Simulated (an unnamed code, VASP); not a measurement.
## Two plane-wave programs on Ge

```
Ge
1.0
     0.00000    2.83764    2.83764
     2.83764    0.00000    2.83764
     2.83764    2.83764    0.00000
Ge
2
Direct
  0.87500 0.87500 0.87500
  0.12500 0.12500 0.12500
```

Alike in both runs: functional r2SCAN; k mesh 12 × 12 × 12; occupations fermi-dirac, width 0.08 eV; no spin polarisation.

The unnamed code relaxed the structure, and its values are those at the end. VASP's run is a single point on that final structure, the one shown.

|  | VASP | unnamed code |
| --- | --- | --- |
| version | VASP 6.6.1 | unnamed code |
| potentials or method | VASP PAW PBE potentials, release 64 (Ge_d) | PAW with the unnamed code's default frozen-core files, scalar-relativistic |
| plane-wave cutoff (eV) | 520 | 500 |
| valence electrons in the cell | 28 | 28 |

The unnamed code gave:

```
pressure (GPa) : 0.0
```

Which values does VASP return?

Pressure (GPa): 0.1.

VASP's potentials were made for PBE, not for r2SCAN.

Cost of the runs:

- unnamed code: 14 s of wall time on 1 thread of an Intel Xeon Platinum 8375C (Ice Lake), started by `dft run input.yaml --threads 1 --pin off --max-ram 2048MiB --backend cpu --events-out ev --progress --plain --runs-dir out`.

Each time is that of a single run on a host shared with other jobs, which can slow it. The unnamed code's time covers its whole relaxation, of 4 steps. The unnamed code was a development build.
